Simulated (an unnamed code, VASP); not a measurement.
## AlCo: VASP beside the unnamed code

INCAR

```
SYSTEM = AlCo
PREC     = Accurate       ! precision mode
ENCUT    = 520            ! plane-wave cutoff, eV
EDIFF    = 1E-6           ! SCF threshold, eV
ISMEAR   = -1             ! smearing method
SIGMA    = 0.05           ! smearing width, eV
LREAL    = .FALSE.        ! projectors in reciprocal space
LASPH    = .TRUE.         ! aspherical terms in the spheres
NELM     = 60             ! most SCF steps
ALGO     = Normal         ! electronic algorithm
ISIF     = 2              ! what is computed and relaxed
LWAVE    = .FALSE.        ! write WAVECAR
LCHARG   = .FALSE.        ! write CHGCAR
LDIPOL   = .TRUE.       
IDIPOL   = 3            
DIPOL    = 0.5 0.5 0.500
GGA      = CA             ! functional
NBANDS   = 27             ! bands
```

KPOINTS

```
Automatic mesh
0
G
  15 10 1
  0 0 0
```

File POSCAR:

```
AlCo
1.0
    2.7937509608      0.0000000000      0.0000000000
    0.0000000000      3.9509604987      0.0000000000
    0.0000000000      0.0000000000     19.9510000000
Co Al
3 3
Direct
    0.7500000000      0.2500000000      0.4009833969
    0.7500000000      0.7500000000      0.5000000000
    0.7500000000      0.2500000000      0.5990166031
    0.2500000000      0.7500000000      0.4009833969
    0.2500000000      0.2500000000      0.5000000000
    0.2500000000      0.7500000000      0.5990166031
```

Input for the unnamed code:

```yaml
crystal:
  lattice:
    - [2.7937509608, 0.0, 0.0]
    - [0.0, 3.9509604987, 0.0]
    - [0.0, 0.0, 19.951]
  atoms:
    - { symbol: Co, position: [0.75, 0.25, 0.4009833969] }
    - { symbol: Al, position: [0.25, 0.75, 0.4009833969] }
    - { symbol: Co, position: [0.75, 0.75, 0.5] }
    - { symbol: Al, position: [0.25, 0.25, 0.5] }
    - { symbol: Co, position: [0.75, 0.25, 0.5990166031] }
    - { symbol: Al, position: [0.25, 0.75, 0.5990166031] }
kpoints:
  mp_grid: { grid: [15, 10, 1] }
scf:
  occupations: { method: fermi_dirac, width: 0.05 }
hamiltonian:
  xc: lda
  pseudopotentials: { kind: paw }
output:
  forces: true
  stress: true
  eigenvalues: true
  populations: true
efield:
  axis: 3
  amplitude: 0
  dipole_correction: true
```

Alike in both runs: task single point; functional LDA; k mesh 15 × 10 × 1; occupations fermi-dirac, width 0.05 eV; no spin polarisation.

|  | VASP | unnamed code |
| --- | --- | --- |
| version | VASP 6.6.1 | unnamed code |
| potentials or method | VASP PAW LDA potentials, release 64 (Co, Al) | PAW with the unnamed code's default frozen-core files, scalar-relativistic |
| plane-wave cutoff (eV) | 520 | 420 |
| valence electrons in the cell | 36 | 60 |

|  | VASP | unnamed code | unnamed code less VASP |
| --- | --- | --- | --- |
| rms of the force components (eV/Å) | 0.327 | 0.335 | +0.0079 |

LDA's correlation is that of Perdew and Zunger in VASP and of Perdew and Wang (1992) in the unnamed code. VASP's potentials hold 36 valence electrons a cell and the unnamed code's 60, so a difference there can come from the potentials and not from the codes.

How long it took:

|  | VASP | unnamed code |
| --- | --- | --- |
| wall time | not given | 17 s |
| run on | 1 core | 3 threads |
| processor | Intel Xeon Platinum 8488C (Sapphire Rapids) | Arm Neoverse V1 |
| launch command | `mpirun -np 1 vasp_std > vasp.out` | `dft run input.yaml --threads 3 --pin off --max-ram 9216MiB --backend cpu --events-out ev --progress --plain --runs-dir out` |

Each run was timed once on a host shared with other jobs, which can slow it. A time includes anything else that the run computed. The unnamed code was a development build.
